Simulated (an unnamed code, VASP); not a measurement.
**BeAs4Ru: VASP beside the unnamed code**

Contents of INCAR:

```
  ALGO = Normal
  EDIFF = 1E-6
  EDIFFG = -0.01
  ENCUT = 600
  GGA = PE
  IBRION = 2
  ISIF = 3
  ISMEAR = 0
  LASPH = T
  LCHARG = F
  LREAL = F
  LWAVE = F
  NELM = 100
  NSW = 100
  PREC = Accurate
  SIGMA = 0.1
```

File KPOINTS:

```
k-points
0
Gamma
  10 10 10
```

The input POSCAR:

```
BeAs4Ru
1.0
    0.0000000000      3.7741659023      3.7741659023
    3.7741659023      0.0000000000      3.7741659023
    3.7741659023      3.7741659023      0.0000000000
Be As Ru
1 4 1
Direct
    0.2500000000      0.2500000000      0.2500000000
    0.6239244051      0.6239244051      0.1282267848
    0.6239244051      0.1282267848      0.6239244051
    0.1282267848      0.6239244051      0.6239244051
    0.6239244051      0.6239244051      0.6239244051
    0.0000000000      0.0000000000      0.0000000000
```

Input for the unnamed code:

```yaml
crystal:
  lattice:
    - [0.0, 3.7741659023, 3.7741659023]
    - [3.7741659023, 0.0, 3.7741659023]
    - [3.7741659023, 3.7741659023, 0.0]
  atoms:
    - { symbol: Be, position: [0.25, 0.25, 0.25] }
    - { symbol: As, position: [0.6239244051, 0.6239244051, 0.1282267848] }
    - { symbol: As, position: [0.6239244051, 0.1282267848, 0.6239244051] }
    - { symbol: As, position: [0.1282267848, 0.6239244051, 0.6239244051] }
    - { symbol: As, position: [0.6239244051, 0.6239244051, 0.6239244051] }
    - { symbol: Ru, position: [0.0, 0.0, 0.0] }
basis:
  ecutwfc: 420
kpoints:
  mp_grid: { grid: [10, 10, 10] }
hamiltonian:
  xc: pbe
scf:
  occupations: { method: gaussian, width: 0.1 }
output:
  forces: true
  stress: true
  eigenvalues: true
  write_density: true
  write_potential: true
  elf: true
  volumetric_format: npy
relax:
  adjacent_minimum: "off"
  f_tol: 0.01
  max_steps: 80
  cell: { stress_tol: 0.05 }
```

Change from the starting cell: species swapped into the CaErAl4 type (F-43m, No. 216).

Alike in both runs: task relaxation of cell and atoms; functional PBE; k mesh 10 × 10 × 10; occupations gaussian, width 0.1 eV; no spin polarisation.

```csv
,VASP,unnamed code
version,VASP 6.6.1,unnamed code
potentials or method,"VASP PAW PBE potentials, release 64 (Be, As, Ru_pv)","scalar-relativistic, plane waves, PAW"
plane-wave cutoff (eV),600,420
valence electrons in the cell,36,78
```

```csv
,VASP,unnamed code,unnamed code less VASP
"gap on the k mesh at the Fermi level, each at its own relaxed structure (eV)",none,none,-
relaxed volume (Å³/atom),17.96,17.92,-0.044
relaxed length of the cell vector where the two differ most in proportion (Å),5.342,5.337,-0.0043
```

A gap of «none» marks a metal or a gap that the smearing closes. VASP's potentials hold 36 valence electrons a cell and the unnamed code's 78, so a difference there can come from the potentials and not from the codes.

Run times:

|  | VASP | unnamed code |
| --- | --- | --- |
| wall time | not given | 61 s |
| run on | 1 core | 1 thread |
| processor | Intel Xeon 6975P-C (Granite Rapids) | Intel Xeon Platinum 8375C (Ice Lake) |
| launch command | `mpirun -np 1 vasp_std > vasp.out` | `dft run input.yaml --threads 1 --pin off --max-ram 2048MiB --backend cpu --events-out ev --progress --plain --runs-dir out` |

Each time is that of a single run on a host shared with other jobs, which can slow it. The unnamed code's time covers its whole relaxation, of 3 steps. The unnamed code was a development build.
